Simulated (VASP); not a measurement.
# PrScO (P4/mmm) in VASP: notebook

Runs on PrScO. Level: PBE. Tasks: relaxation of shape and atoms at fixed volume, single point.

Program: VASP 6.6.1. These are calculated values, not measurements. Logs are shortened: lines on timing, memory, paths and dates and some standing lists are left out, and cuts for length are marked.

## (1) The cell of the first run

Symmetry: P4/mmm, No. 123, tetragonal system. Conventional cell: a = 3.756 Å, b = 3.756 Å, c = 4.264 Å, α = 90.00°, β = 90.00°, γ = 90.00°. Within 3.5 Å of Pr (site symmetry 4/mmm) lie 4 O at 2.66 Å and 8 Sc at 3.41 Å. Sc (site symmetry 4/mmm) has 2 O at 2.13 Å within 2.8 Å. O (site symmetry 4/mmm) has 2 Sc at 2.13 Å and 4 Pr at 2.66 Å within 2.8 Å.

## (2) Relaxation of shape and atoms at fixed volume, PBE (20.05 Å³/atom)

The input, INCAR:

```
PREC     = Accurate       # precision mode
ENCUT    = 600            # plane-wave cutoff, eV
EDIFF    = 1E-7           # SCF threshold, eV
ISMEAR   = 0              # smearing method
SIGMA    = 0.1            # smearing width, eV
LREAL    = False          # projectors in reciprocal space
LASPH    = True           # aspherical terms in the spheres
NELM     = 200            # most SCF steps
ALGO     = Normal         # electronic algorithm
ISIF     = 4              # what is computed and relaxed
LWAVE    = False          # write WAVECAR
LCHARG   = False          # write CHGCAR
GGA      = PE             # functional
IBRION   = 2              # ionic algorithm
NSW      = 50             # ionic steps
EDIFFG   = -0.01          # ionic threshold
GGA_COMPAT= False        
NELMIN   = 4            
LMAXMIX  = 6              # l up to which the mixer works
```

The input, KPOINTS:

```
regular mesh
0
Gamma
  10 10 8
```

The input, POSCAR:

```
PrScO
1.0
    3.7555398845      0.0000000000      0.0000000000
    0.0000000000      3.7555398845      0.0000000000
    0.0000000000      0.0000000000      4.2638874383
Pr Sc O
1 1 1
Direct
    0.0000000000      0.0000000000      0.5000000000
    0.5000000000      0.5000000000      0.0000000000
    0.5000000000      0.5000000000      0.5000000000
```

Potentials or basis: VASP PAW PBE potentials, release 64 (Pr_3, Sc_sv, O), 4f in core.

The run is started by

```console
$ cat potpaw_PBE.64/Pr_3/POTCAR potpaw_PBE.64/Sc_sv/POTCAR potpaw_PBE.64/O/POTCAR > POTCAR
$ mpirun -np 1 vasp_std > vasp.out
```

OUTCAR:

```text
PREC = Accurate
   ENCUT = 600
   EDIFF = 1E-7
   ISMEAR = 0
   LREAL = False
   LASPH = True
   NELM = 200
   ISIF = 4
   GGA = PE
   IBRION = 2
   NSW = 50
   EDIFFG = -0.01
   NELMIN = 4

 ion  position               nearest neighbor table
   1  0.000  0.000  0.500-   3 2.66   3 2.66   3 2.66   3 2.66   2 3.41   2 3.41   2 3.41   2 3.41
                             2 3.41   2 3.41   2 3.41   2 3.41
   2  0.500  0.500  0.000-   3 2.13   3 2.13   1 3.41   1 3.41   1 3.41   1 3.41   1 3.41   1 3.41
                             1 3.41   1 3.41
   3  0.500  0.500  0.500-   2 2.13   2 2.13   1 2.66   1 2.66   1 2.66   1 2.66

  LATTYP: Found a simple tetragonal cell.
 ALAT       =     3.7555398845
 C/A-ratio  =     1.1353593809

  Lattice vectors:

 A1 = (   3.7555398845,   0.0000000000,   0.0000000000)
 A2 = (   0.0000000000,   3.7555398845,   0.0000000000)
 A3 = (   0.0000000000,   0.0000000000,   4.2638874383)

Analysis of symmetry for initial positions (statically):
=====================================================================
 Subroutine PRICEL returns:
 Original cell was already a primitive cell.

 Routine SETGRP: Setting up the symmetry group for a
 simple tetragonal supercell.

 Subroutine GETGRP returns: Found 16 space group operations
 (whereof 16 operations were pure point group operations)
 out of a pool of 16 trial point group operations.

The static configuration has the point symmetry D_4h.

Analysis of symmetry for dynamics (positions and initial velocities):
=====================================================================
 Subroutine PRICEL returns:
 Original cell was already a primitive cell.

 Routine SETGRP: Setting up the symmetry group for a
 simple tetragonal supercell.

 Subroutine GETGRP returns: Found 16 space group operations
 (whereof 16 operations were pure point group operations)
 out of a pool of 16 trial point group operations.

The dynamic configuration has the point symmetry D_4h.

 Subroutine INISYM returns: Found 16 space group operations
 (whereof 16 operations are pure point group operations),
 and found     1 'primitive' translations

----------------------------------------------------------------------------------------

                                     Primitive cell

  volume of cell :      60.1382

  direct lattice vectors                    reciprocal lattice vectors
     3.755539885  0.000000000  0.000000000     0.266273300  0.000000000  0.000000000
     0.000000000  3.755539885  0.000000000     0.000000000  0.266273300  0.000000000
     0.000000000  0.000000000  4.263887438     0.000000000  0.000000000  0.234527767

  length of vectors
     3.755539885  3.755539885  4.263887438     0.266273300  0.266273300  0.234527767

  position of ions in fractional coordinates (direct lattice)
     0.000000000  0.000000000  0.500000000
     0.500000000  0.500000000  0.000000000
     0.500000000  0.500000000  0.500000000

  ion indices of the primitive-cell ions
   primitive index   ion index
                 1           1
                 2           2
                 3           3

----------------------------------------------------------------------------------------

 KPOINTS: regular mesh

Automatic generation of k-mesh.
 Grid dimensions read from file:
 generate k-points for:   10   10    8

 Generating k-lattice:

  Cartesian coordinates                     Fractional coordinates (reciprocal lattice)
     0.026627330  0.000000000  0.000000000     0.100000000  0.000000000  0.000000000
     0.000000000  0.026627330  0.000000000     0.000000000  0.100000000  0.000000000
     0.000000000  0.000000000  0.029315971     0.000000000  0.000000000  0.125000000

  Length of vectors
     0.026627330  0.026627330  0.029315971

  Shift w.r.t. Gamma in fractional coordinates (k-lattice)
     0.000000000  0.000000000  0.000000000

 Subroutine IBZKPT returns following result:
 ===========================================

 Found    105 irreducible k-points:

 Following reciprocal coordinates:
            Coordinates               Weight
  0.000000  0.000000  0.000000      1.000000
  0.100000  0.000000  0.000000      4.000000
  0.200000  0.000000  0.000000      4.000000
  0.300000  0.000000  0.000000      4.000000
  0.400000  0.000000  0.000000      4.000000
  0.500000  0.000000  0.000000      2.000000
[... 16 lines left out ...]
  0.100000  0.000000  0.125000      8.000000
  0.200000  0.000000  0.125000      8.000000
 [... further k-points ...]
   k-points           NKPTS =    105   k-points in BZ     NKDIM =    105   number of bands    NBANDS=     18
   number of dos      NEDOS =    301   number of ions     NIONS =      3
   total plane-waves  NPLWV =  32400
   dimension x,y,z NGX =    30 NGY =   30 NGZ =   36
   dimension x,y,z NGXF=    60 NGYF=   60 NGZF=   72
   ions per type =               1   1   1
   NGX,Y,Z   is equivalent  to a cutoff of  13.28, 13.28, 14.04 a.u.
   NGXF,Y,Z  is equivalent  to a cutoff of  26.56, 26.56, 28.07 a.u.
 SYSTEM =  unknown system
   PREC   = accura    normal or accurate (medium, high low for compatibility)
   ISTART =      0    job   : 0-new  1-cont  2-samecut
   ICHARG =      2    charge: 1-file 2-atom 10-const
   ISPIN  =      1    spin polarized calculation?
   LNONCOLLINEAR =      F non collinear calculations
   LSORBIT =      F    spin-orbit coupling
   LASPH  =      T    aspherical Exc in radial PAW
   ENCUT  =  600.0 eV  44.10 Ry    6.64 a.u.   7.50  7.50  8.52*2*pi/ulx,y,z
   NELM   =    200;   NELMIN=  4; NELMDL= -5     # of ELM steps
   EDIFF  = 0.1E-06   stopping-criterion for ELM
   LREAL  =      F    real-space projection
   EDIFFG = -.1E-01   stopping-criterion for IOM
   NSW    =     50    number of steps for IOM
   IBRION =      2    ionic relax: 0-MD 1-quasi-New 2-CG
   NFREE  =      1    steps in history (QN), initial steepest desc. (CG)
   ISIF   =      4    stress and relaxation
   ISYM   =      2    0-nonsym 1-usesym 2-fastsym
   POTIM  = 0.5000    time-step for ionic-motion
   TEBEG  =    0.0;   TEEND  =   0.0 temperature during run
   PSTRESS=    0.0 pullay stress
   NELECT =      28.0000    total number of electrons
   NUPDOWN=      -1.0000    fix difference up-down
   EMIN   =  10.00;   EMAX   =-10.00  energy-range for DOS
   EFERMI =   0.00;   METHOD = LEGACY
   ISMEAR =     0;   SIGMA  =   0.10  broadening in eV -4-tet -1-fermi 0-gaus
   EFERMI_NEDOS =   21; number of points for ismear=-14 and -15
   IALGO  =     38    algorithm
   IMIX   =      4    mixing-type and parameters
     AMIX     =   0.40;   BMIX     =  1.00
     AMIX_MAG =   1.60;   BMIX_MAG =  1.00
  volume/ion in A,a.u.               =      20.05       135.28
  Fermi-wavevector in a.u.,A,eV,Ry     =   1.268851  2.397781 21.905152  1.609983
  Thomas-Fermi vector in A             =   2.401924
   LORBIT       =      0    0 simple, 1 ext, 2 COOP (PROOUT), +10 PAW based schemes
   GGA     = PE    functional components
   LHFCALC =     F    Hartree Fock is set to
   AEXX    =    0.0000 exact exchange contribution
   IVDW    =     0    specifies the selected vdW correction
   LEPSILON=     F    determine dielectric tensor
   LRPA    =     F    only Hartree local field effects (RPA)
 conjugate gradient relaxation of ions
 non-spin polarized calculation
 Gauss-broadening in eV      SIGMA  =   0.10
  energy-cutoff  :      600.00
  volume of cell :       60.14
 maximum number of plane-waves:      2034
   NGX = 15   NGY = 15   NGZ = 17

--------------------------------------- Ionic step        1  -------------------------------------------

 number of electron      28.0000006 magnetization

 Free energy of the ion-electron system (eV)
  ---------------------------------------------------
  ext. energy  EPLUGINS =         0.00000000
  ---------------------------------------------------
  free energy    TOTEN  =       -21.86984467 eV

  energy without entropy =      -21.86469664  energy(sigma->0) =      -21.86727065

------------------------ aborting loop because EDIFF is reached ----------------------------------------

  FORCE on cell =-STRESS in cart. coord.  units (eV):
  Direction    XX          YY          ZZ          XY          YZ          ZX
  --------------------------------------------------------------------------------------
  -------------------------------------------------------------------------------------
  Total       -0.8384117     -0.8384117     -0.9930811      0.0000000      0.0000000      0.0000000
  in kB      -22.3366178    -22.3366178    -26.4572559      0.0000000      0.0000000      0.0000000
  external PRESSURE =     -23.7101638 kB  Pullay stress =       0.0000000 kB

 VOLUME and BASIS-vectors are now :
 -----------------------------------------------------------------------------
  energy-cutoff  :      600.00
  volume of cell :       60.14
      direct lattice vectors                 reciprocal lattice vectors
     3.755539885  0.000000000  0.000000000     0.266273300  0.000000000  0.000000000
     0.000000000  3.755539885  0.000000000     0.000000000  0.266273300  0.000000000
     0.000000000  0.000000000  4.263887438     0.000000000  0.000000000  0.234527767

 POSITION                                       TOTAL-FORCE (eV/Angst)
 -----------------------------------------------------------------------------------
      0.00000      0.00000      2.13194         0.000000      0.000000      0.000000
      1.87777      1.87777      0.00000         0.000000      0.000000      0.000000
      1.87777      1.87777      2.13194         0.000000      0.000000      0.000000
 -----------------------------------------------------------------------------------
    total drift:                                0.000000      0.000000     -0.000000

  FREE ENERGIE OF THE ION-ELECTRON SYSTEM (eV)
  ---------------------------------------------------
  free  energy   TOTEN  =       -21.8698446701 eV

  energy  without entropy=      -21.8646966394  energy(sigma->0) =      -21.86727065

--------------------------------------- Ionic step        2  -------------------------------------------

 number of electron      28.0000006 magnetization

 Free energy of the ion-electron system (eV)
  ---------------------------------------------------
  ext. energy  EPLUGINS =         0.00000000
  ---------------------------------------------------
  free energy    TOTEN  =       -21.86998923 eV

  energy without entropy =      -21.86495603  energy(sigma->0) =      -21.86747263

 E-fermi :   4.7297     XC(G=0): -10.4162

 val. band max:        4.6866214039   @ k =   0.1000   0.1000   0.5000
 cond. band min:       4.7623067494   @ k =   0.3000   0.3000   0.2500
 fundamental gap:      0.0756853456
 Fermi energy:         4.7297004402

 k-point     1 :       0.0000    0.0000    0.0000
  band No.  band energies     occupation
      1     -44.9281      2.00000
      2     -31.6747      2.00000
      3     -23.6373      2.00000
      4     -23.5491      2.00000
      5     -23.5491      2.00000
      6     -14.7222      2.00000
[... 10 lines left out ...]
     17       6.4870      0.00000
     18       6.5278      0.00000

 k-point     2 :       0.1000    0.0000    0.0000
  band No.  band energies     occupation
      1     -44.9277      2.00000
      2     -31.6703      2.00000
      3     -23.6366      2.00000
      4     -23.5536      2.00000
      5     -23.5486      2.00000
      6     -14.8731      2.00000
[... 10 lines left out ...]
     17       6.5234      0.00000
     18       6.7107      0.00000
[... 442 lines left out ...]
 k-point    24 :       0.2000    0.0000    0.1250
  band No.  band energies     occupation
      1     -44.9266      2.00000
      2     -31.6580      2.00000
      3     -23.6522      2.00000
      4     -23.5652      2.00000
      5     -23.5466      2.00000
      6     -15.1186      2.00000
[... 10 lines left out ...]
     17       6.6254      0.00000
     18       6.8741      0.00000

 [... further k-points ...]
[... 5 lines left out ...]
  --------------------------------------------------------------------------------------
  -------------------------------------------------------------------------------------
  Total       -0.8574749     -0.8574749     -0.8756349      0.0000000      0.0000000      0.0000000
  in kB      -22.8444912    -22.8444912    -23.3283046      0.0000000      0.0000000      0.0000000
  external PRESSURE =     -23.0057623 kB  Pullay stress =       0.0000000 kB

 VOLUME and BASIS-vectors are now :
 -----------------------------------------------------------------------------
  energy-cutoff  :      600.00
  volume of cell :       60.14
      direct lattice vectors                 reciprocal lattice vectors
     3.758656088  0.000000000  0.000000000     0.266052540 -0.000000000 -0.000000000
     0.000000000  3.758656088 -0.000000000     0.000000000  0.266052540  0.000000000
     0.000000000  0.000000000  4.256820213     0.000000000  0.000000000  0.234917133

 POSITION                                       TOTAL-FORCE (eV/Angst)
 -----------------------------------------------------------------------------------
      0.00000      0.00000      2.12841         0.000000      0.000000      0.000000
      1.87933      1.87933     -0.00000        -0.000000      0.000000      0.000000
      1.87933      1.87933      2.12841         0.000000      0.000000      0.000000
 -----------------------------------------------------------------------------------
    total drift:                                0.000000      0.000000     -0.000000

  FREE ENERGIE OF THE ION-ELECTRON SYSTEM (eV)
  ---------------------------------------------------
  free  energy   TOTEN  =       -21.8699892345 eV

  energy  without entropy=      -21.8649560297  energy(sigma->0) =      -21.86747263

 reached required accuracy - stopping structural energy minimisation
```

It took 2.9 min on 1 thread of Intel Xeon Platinum 8259CL at 2.50GHz (Skylake/Cascade Lake), shared host; peak memory 0.31 GiB.

Results:

| Item | Value |
| --- | --- |
| Free energy | -21.8700 eV |
| Energy gained by relaxing | 0.0 meV/atom |
| Ionic steps | 2 |
| Pressure after relaxing | -2.3 GPa |
| Band gap on the k mesh | zero (bands 14 and 15 overlap by 1.32 eV) |

Step by step:
```
step  energy change (eV)  largest force (eV/Å)  pressure (GPa)  volume (Å³)
   1              0.0000                0.0000           -2.37        60.14
   2             -0.0001                0.0000           -2.30        60.14
```

Final structure:
```
Pr Sc O
1.0
     3.75866    0.00000    0.00000
     0.00000    3.75866    0.00000
     0.00000    0.00000    4.25682
Pr Sc O
1 1 1
Direct
  0.00000 0.00000 0.50000
  0.50000 0.50000 0.00000
  0.50000 0.50000 0.50000
```

Levels at points of the mesh, in eV from the Fermi level:
| k point | band 11 | band 12 | band 13 | band 14 | band 15 | band 16 | band 17 | band 18 |
| --- | --- | --- | --- | --- | --- | --- | --- | --- |
| (0.00, 0.00, 0.00) | -4.30 | -4.30 | -3.50 | -1.71 | 1.00 | 1.00 | 1.76 | 1.80 |
| (0.50, 0.00, 0.00) | -5.41 | -4.66 | -1.14 | -0.49 | 1.08 | 1.66 | 1.92 | 1.94 |
| (0.50, 0.50, 0.00) | -4.38 | -4.36 | -1.40 | -0.75 | -0.75 | 2.25 | 2.78 | 2.78 |
| (0.00, 0.00, 0.50) | -4.60 | -4.60 | -1.54 | -0.51 | 0.27 | 1.55 | 2.02 | 2.02 |
| (0.50, 0.00, 0.50) | -6.15 | -5.70 | -1.79 | 0.43 | 1.09 | 1.69 | 2.80 | 2.99 |
| (0.50, 0.50, 0.50) | -4.67 | -4.67 | -0.98 | -0.98 | 0.47 | 2.44 | 2.44 | 2.97 |

Caveat: spin-orbit coupling is left out, which moves the levels of the heavy elements; the 4f electrons are frozen in the core, so they carry no moment and show no levels; the run has no spin polarisation. Spin polarisation is off, so any magnetic state and its effect on volume and gap are missing.

(Continued in part 2 of 2.)

The gap in the log of VASP goes by the Fermi energy; the results here count the filled bands.